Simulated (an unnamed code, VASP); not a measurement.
# ZnS in VASP and in the unnamed code

Contents of POSCAR:

```
ZnS
1.0
   -3.8109987816      0.0000000000      0.0000000000
   -1.9054993908     -3.3004217586      0.0000000000
   -1.5243995126      0.0000000000     12.4680000000
Zn S
4 4
Direct
    0.0718333333      0.3333333333      0.6537500000
    0.2718333333      0.3333333333      0.1537500000
    0.3051666667      0.6666666667      0.9037500000
    0.5051666667      0.6666666667      0.4037500000
   -0.0051666667      0.3333333333      0.8462500000
    0.1948333333      0.3333333333      0.3462500000
    0.6281666667      0.6666666667      0.0962500000
    0.4281666667      0.6666666667      0.5962500000
```

File INCAR.step1:

```
SYSTEM = ZnS
PREC     = Accurate       ! precision mode
ENCUT    = 520            ! plane-wave cutoff, eV
ISMEAR   = 0              ! smearing method
SIGMA    = 0.05           ! smearing width, eV
LREAL    = .False.        ! projectors in reciprocal space
LASPH    = .True.         ! aspherical terms in the spheres
NELM     = 100            ! most SCF steps
NBANDS   = 46             ! bands
GGA      = PE             ! functional
ALGO     = Normal         ! electronic algorithm
EDIFF    = 1E-4           ! SCF threshold, eV
LWAVE    = .True.         ! write WAVECAR
LCHARG   = .False.        ! write CHGCAR
```

Contents of INCAR.step2:

```
SYSTEM = ZnS
PREC     = Accurate       ! precision mode
ENCUT    = 520            ! plane-wave cutoff, eV
EDIFF    = 1E-6           ! SCF threshold, eV
ISMEAR   = 0              ! smearing method
SIGMA    = 0.05           ! smearing width, eV
LREAL    = .False.        ! projectors in reciprocal space
LASPH    = .True.         ! aspherical terms in the spheres
NELM     = 100            ! most SCF steps
ALGO     = Normal         ! electronic algorithm
ISIF     = 2              ! what is computed and relaxed
LWAVE    = .False.        ! write WAVECAR
LCHARG   = .False.        ! write CHGCAR
METAGGA  = R2SCAN         ! meta-GGA
LMIXTAU  = .True.       
NBANDS   = 46             ! bands
ISTART   = 1
```

File KPOINTS:

```
Automatic mesh
0
Gamma
  7 7 2
  0 0 0
```

Input for the unnamed code:

```yaml
crystal:
  lattice:
    - [-3.8109987816, 0.0, 0.0]
    - [-1.9054993908, -3.3004217586, 0.0]
    - [-1.5243995126, 0.0, 12.468]
  atoms:
    - { symbol: Zn, position: [0.0718333333, 0.3333333333, 0.65375] }
    - { symbol: Zn, position: [0.2718333333, 0.3333333333, 0.15375] }
    - { symbol: Zn, position: [0.3051666667, 0.6666666667, 0.90375] }
    - { symbol: Zn, position: [0.5051666667, 0.6666666667, 0.40375] }
    - { symbol: S, position: [-0.0051666667, 0.3333333333, 0.84625] }
    - { symbol: S, position: [0.1948333333, 0.3333333333, 0.34625] }
    - { symbol: S, position: [0.6281666667, 0.6666666667, 0.09625] }
    - { symbol: S, position: [0.4281666667, 0.6666666667, 0.59625] }
basis:
  ecutwfc: 500
kpoints:
  mp_grid: { grid: [7, 7, 2] }
hamiltonian:
  xc: r2scan
scf:
  occupations: { method: gaussian, width: 0.05 }
output:
  forces: true
  stress: true
  eigenvalues: true
```

Alike in both runs: task single point; functional r2SCAN; k mesh 7 × 7 × 2; occupations gaussian, width 0.05 eV; no spin polarisation.

|  | VASP | unnamed code |
| --- | --- | --- |
| version | VASP 6.6.1 | unnamed code |
| potentials or method | VASP PAW PBE potentials, release 64 (Zn, S) | scalar-relativistic, plane waves, PAW |
| plane-wave cutoff (eV) | 520 | 500 |
| valence electrons in the cell | 72 | 72 |

```tsv
	VASP	unnamed code	unnamed code less VASP
gap on the k mesh at the Fermi level (eV)	2.17	2.17	-0.005
least direct gap on the mesh (eV)	2.17	2.17	-0.005
pressure (GPa)	-0.2	-0.2	-0.05
traceless stress, the component that is largest in VASP (GPa)	1.45	1.45	-0.001
rms of the force components (eV/Å)	0.212	0.212	+0.0002
```

VASP's potentials were made for PBE, not for r2SCAN. Atom by atom the forces differ by 0.009 eV/Å (rms over components). With one functional, cell and mesh, what is left measures potentials, basis and numerics.

Cost of the runs:

|  | VASP | unnamed code |
| --- | --- | --- |
| wall time | not given | 40 s |
| run on | 1 core | 2 threads |
| processor | Intel Xeon 6975P-C (Granite Rapids) | Intel Xeon Platinum 8259CL (Skylake/Cascade Lake) |
| launch command | `mpirun -np 1 vasp_std > vasp.out` | `dft run input.yaml --threads 2 --pin off --max-ram 5120MiB --backend cpu --events-out ev --progress --plain --runs-dir out` |

Each run was timed once on a host shared with other jobs, which can slow it. A run may also have computed things that aren't shown. The unnamed code was a development build.
